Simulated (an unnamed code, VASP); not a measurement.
AlO2 in VASP and in the unnamed code

```
Al O
1.0
     2.56842    0.00000    0.00000
     0.00000    2.56842    0.00000
     0.00000    0.00000    4.22205
Al O
1 2
Direct
  0.00000 0.00000 0.00000
  0.50000 0.50000 0.23889
  0.50000 0.50000 0.76111
```

Change from the starting cell: species swapped into the Ga2Cu type (P4/mmm, No. 123).

Alike in both runs: functional PBE; k mesh 18 × 18 × 12; occupations gaussian, width 0.1 eV; collinear spin.

The unnamed code relaxed the structure, and its values are those at the end. VASP's run is a single point on that final structure, the one shown.

|  | VASP | unnamed code |
| --- | --- | --- |
| version | VASP 6.6.1 | unnamed code |
| potentials or method | VASP PAW PBE potentials, release 64 (Al, O) | scalar-relativistic, plane waves, PAW |
| plane-wave cutoff (eV) | 520 | 420 |
| valence electrons in the cell | 15 | 15 |

VASP gave:

```
gap on the k mesh at the Fermi level (eV) : none
pressure (GPa)                            : -0.1
rms of the force components (eV/Å)        : 0.012
net moment per atom (μB)                  : 0.00
```

Q: What did the unnamed code give for the same quantities?

A: gap on the k mesh at the Fermi level (eV): none; pressure (GPa): 0.0; rms of the force components (eV/Å): 0.000; net moment per atom (μB): 0.00.

A gap of «none» marks a metal or a gap that the smearing closes. The unnamed code's warnings: seeded moment not kept.

How long it took:

- unnamed code: 176 s of wall time on 1 thread of an Arm Neoverse V1, started by `dft run input.yaml --threads 1 --pin off --max-ram 2048MiB --backend cpu --events-out ev --progress --plain --runs-dir out`.

Each run was timed once on a host shared with other jobs, which can slow it. The unnamed code's time covers its whole relaxation, of 8 steps. The unnamed code was a development build. These times show the scale of the cost.
